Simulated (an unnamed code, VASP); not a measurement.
One calculation of C, two programs

INCAR

```
SYSTEM = C
  ALGO = Normal
  EDIFF = 1E-6
  ENCUT = 1000
  GGA = PS
  GGA_COMPAT = .False.
  ISIF = 2
  ISMEAR = 0
  LASPH = .True.
  LCHARG = .False.
  LREAL = Auto
  LWAVE = .False.
  NBANDS = 43
  NELM = 120
  PREC = Accurate
  SIGMA = 0.05
```

File KPOINTS:

```
k-points
0
Gamma
  6 6 6
  0 0 0
```

The input POSCAR:

```
C
1.0
    0.0000000000      3.5537981836     -3.5537981836
   -3.5537981836      0.0000000000     -3.5537981836
   -3.5537981836      3.5537981836      0.0000000000
C
15
Direct
    0.2500000000      0.7500000000      0.2500000000
    0.7500000000      0.2500000000      0.2500000000
    0.2500000000      0.2500000000      0.2500000000
    0.7500000000      0.7500000000      0.7500000000
    0.2500000000      0.7500000000      0.7500000000
    0.7500000000      0.2500000000      0.7500000000
    0.2500000000      0.2500000000      0.7500000000
    0.8750000000      0.3750000000      0.3750000000
    0.3750000000      0.3750000000      0.3750000000
    0.8482284069      0.8482284069      0.2879181863
    0.3750000000      0.8750000000      0.3750000000
    0.8750000000      0.3750000000      0.8750000000
    0.3750000000      0.3750000000      0.8750000000
    0.8750000000      0.8750000000      0.8750000000
    0.3750000000      0.8750000000      0.8750000000
```

Input for the unnamed code:

```yaml
crystal:
  lattice:
    - [0.0, 3.5537981836, -3.5537981836]
    - [-3.5537981836, 0.0, -3.5537981836]
    - [-3.5537981836, 3.5537981836, 0.0]
  atoms:
    - { symbol: C, position: [0.25, 0.75, 0.25] }
    - { symbol: C, position: [0.75, 0.25, 0.25] }
    - { symbol: C, position: [0.25, 0.25, 0.25] }
    - { symbol: C, position: [0.75, 0.75, 0.75] }
    - { symbol: C, position: [0.25, 0.75, 0.75] }
    - { symbol: C, position: [0.75, 0.25, 0.75] }
    - { symbol: C, position: [0.25, 0.25, 0.75] }
    - { symbol: C, position: [0.875, 0.375, 0.375] }
    - { symbol: C, position: [0.375, 0.375, 0.375] }
    - { symbol: C, position: [0.8482284069, 0.8482284069, 0.2879181863] }
    - { symbol: C, position: [0.375, 0.875, 0.375] }
    - { symbol: C, position: [0.875, 0.375, 0.875] }
    - { symbol: C, position: [0.375, 0.375, 0.875] }
    - { symbol: C, position: [0.875, 0.875, 0.875] }
    - { symbol: C, position: [0.375, 0.875, 0.875] }
basis:
  ecutwfc: 420
kpoints:
  mp_grid: { grid: [6, 6, 6] }
hamiltonian:
  xc: pbesol
  pseudopotentials: { kind: paw, paw: { folder: soft_1 } }
scf:
  occupations: { method: gaussian, width: 0.05 }
output:
  forces: true
  stress: true
  eigenvalues: true
  write_density: true
  write_potential: true
  elf: true
  volumetric_format: npy
```

Change from the starting cell: C vacancy; atom 10 moved 0.375 of the way to it and -0.175 Å across, host rigid.

Alike in both runs: task single point; functional PBEsol; k mesh 6 × 6 × 6; occupations gaussian, width 0.05 eV; no spin polarisation.

|  | VASP | unnamed code |
| --- | --- | --- |
| version | VASP 6.6.1 | unnamed code |
| potentials or method | VASP PAW PBE potentials, release 64 (C_h) | scalar-relativistic, plane waves, PAW |
| plane-wave cutoff (eV) | 1000 | 420 |
| valence electrons in the cell | 60 | 60 |

The unnamed code gave:

* gap on the k mesh at the Fermi level (eV): none
* rms of the force components (eV/Å): 1.339

Estimate VASP's values.

gap on the k mesh at the Fermi level (eV): none; rms of the force components (eV/Å): 1.337.

VASP's potentials were made for PBE, not for PBEsol, and the unnamed code warns of the same on its side. Atom by atom the forces differ by 0.004 eV/Å (rms over components). A gap of «none» marks a metal or a gap that the smearing closes.

Run times:

|  | unnamed code | VASP |
| --- | --- | --- |
| wall time | 17 s | not given |
| run on | 4 threads | 1 core |
| processor | Arm Neoverse N1 | Intel Xeon Platinum 8488C (Sapphire Rapids) |
| launch command | `dft run input.yaml --threads 4 --pin off --max-ram 8192MiB --backend cpu --events-out ev --progress --plain --runs-dir out` | `mpirun -np 1 vasp_std > vasp.out` |

Each run was timed once on a host shared with other jobs, which can slow it. A run may also have computed things that aren't shown. The unnamed code was a development build.
